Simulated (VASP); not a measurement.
Runs of VASP 6.6.1 on MnO. It takes space group Fm-3m (No. 225, cubic). Conventional cell: a = 4.444 Å, b = 4.444 Å, c = 4.444 Å, α = 90.00°, β = 90.00°, γ = 90.00°. Mn (site symmetry m-3m) has 6 O at 2.22 Å within 2.9 Å. O (site symmetry m-3m) has 6 Mn at 2.22 Å within 2.9 Å. 

| level | potentials or basis | U | k mesh | cutoff (eV) | grid for exact exchange (PRECFOCK) | share of exact exchange | screening parameter | gap on the mesh (eV) | pressure (GPa) | moment (μB) |
| --- | --- | --- | --- | --- | --- | --- | --- | --- | --- | --- |
| PBE | VASP PAW PBE potentials, release 64 (Mn_pv, O) | - | 8 × 8 × 8 | 600 | - | - | - | (a) | 1.1 | 4.82 |
| PBE-based global hybrid with 35 % exact exchange | VASP PAW PBE potentials, release 64 (Mn_pv, O) | - | 8 × 8 × 8 | 520 | Normal | 0.35 | - | 3.10 | 0.5 | 5.00 |
| PBE+U | VASP PAW PBE potentials, release 64 (Mn_sv, O_h) | Mn d U = 3.9 eV | 8 × 8 × 8 | 1340 | - | - | - | 0.17 | (b) | 5.00 |
| PBE+U | VASP PAW PBE potentials, release 64 (Mn_sv, O_h) | Mn d U = 3.9 eV | 10 × 10 × 10 | 1340 | - | - | - | 0.17 | 6.8 | 5.00 |
| PBE-based screened hybrid with 40 % exact exchange | VASP PAW PBE potentials, release 64 (Mn_pv, O) | - | 8 × 8 × 8 | 520 | Normal | 0.4 | 0.20787 1/Å | 2.49 | -0.1 | 5.00 |

Alike in all rows: task single point; spin collinear, ferromagnetic start; cell as given; smearing gaussian 0.05 eV.

Task: Fill in the values left out.

Result: (a) none; (b) 7.0.

Caveats: a cell with one magnetic atom can't hold antiferromagnetic order, which such compounds often take; the PAW data sets were made with another functional, which shifts forces and pressure a little (at least some runs); the cell stands under pressure (at least some runs); semilocal functionals often make such compounds metallic where correlation or magnetic order opens a gap, which also shifts bond lengths (at least some runs).

A k mesh can miss the band edges.

The runs don't all hold the same shells in valence.

Cost: 5 timed runs behind this (inputs of 2 atoms) took 47 s to 94 min of wall time each (median 6.5 min), on 1 to 4 MPI ranks of various AMD EPYC and Intel Xeon processors. For example: PBE single point, 47 s on one MPI rank; PBE+U single point (2 runs), 3.5 to 6.5 min each on one MPI rank. Launch command of the longest: `mpirun -np 4 vasp_std > vasp.out`. Each time covers all that its run computed. The hosts were shared with other jobs, which can slow a run.
